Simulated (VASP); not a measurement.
The system is NbI.

```
Nb I
1.0
     0.00000    3.10292    3.10292
     3.10292    0.00000    3.10292
     3.10292    3.10292    0.00000
Nb I
1 1
Direct
  0.00000 0.00000 0.00000
  0.50000 0.50000 0.50000
```

| Property | Result |
| --- | --- |
| Program | VASP 6.6.1 |
| Task | relaxation of cell and atoms |
| Functional | PBE |
| Potentials or basis | VASP PAW PBE potentials, release 64 (Nb_sv, I) |
| Cutoff | 500 eV |
| k mesh | 5 × 5 × 5 |
| Occupations | fermi-dirac, width 0.0149 eV |
| Spin | no spin polarisation |

At the start: pressure -10.0 GPa; volume 29.88 Å³/atom.

Question: How do energy, volume and symmetry change on relaxing?

Answer: Over 6 steps the energy falls by 235.1 meV/atom and the volume is 23.87 Å³/atom (-20.1 %); space group Fm-3m (No. 225, to 0.1 Å) before and after.

The path:
| step | energy change (eV) | largest force (eV/Å) | pressure (GPa) | volume (Å³) |
| --- | --- | --- | --- | --- |
| 1 | 0.0000 | 0.0000 | -10.03 | 59.75 |
| 2 | -0.4226 | 0.0000 | 5.88 | 44.99 |
| 3 | -0.4701 | 0.0000 | -0.22 | 47.87 |
| 4 | -0.4701 | 0.0000 | 0.17 | 47.65 |
| 5 | -0.4702 | 0.0000 | -0.13 | 47.82 |
| 6 | -0.4702 | 0.0000 | 0.00 | 47.74 |

Final structure:
```cif
data_structure
_symmetry_space_group_name_H-M 'P 1'
_symmetry_Int_Tables_number 1
_cell_length_a 4.0720
_cell_length_b 4.0720
_cell_length_c 4.0720
_cell_angle_alpha 60.000
_cell_angle_beta 60.000
_cell_angle_gamma 60.000
_cell_volume 47.74
loop_
_atom_site_label
_atom_site_type_symbol
_atom_site_fract_x
_atom_site_fract_y
_atom_site_fract_z
_atom_site_occupancy
Nb1 Nb 0.00000 0.00000 0.00000 1
I1 I 0.50000 0.50000 0.50000 1
```

Caveat: the volume moved by over 15 % at a fixed basis, so the end points are rough.

The PBE cell relaxation behind this (2 atoms in its input) took 58 s of wall time on one MPI rank of Intel Xeon (Emerald Rapids). Command: `mpirun -np 1 vasp_std > vasp.out`. The host was shared with other jobs, which can slow a run.
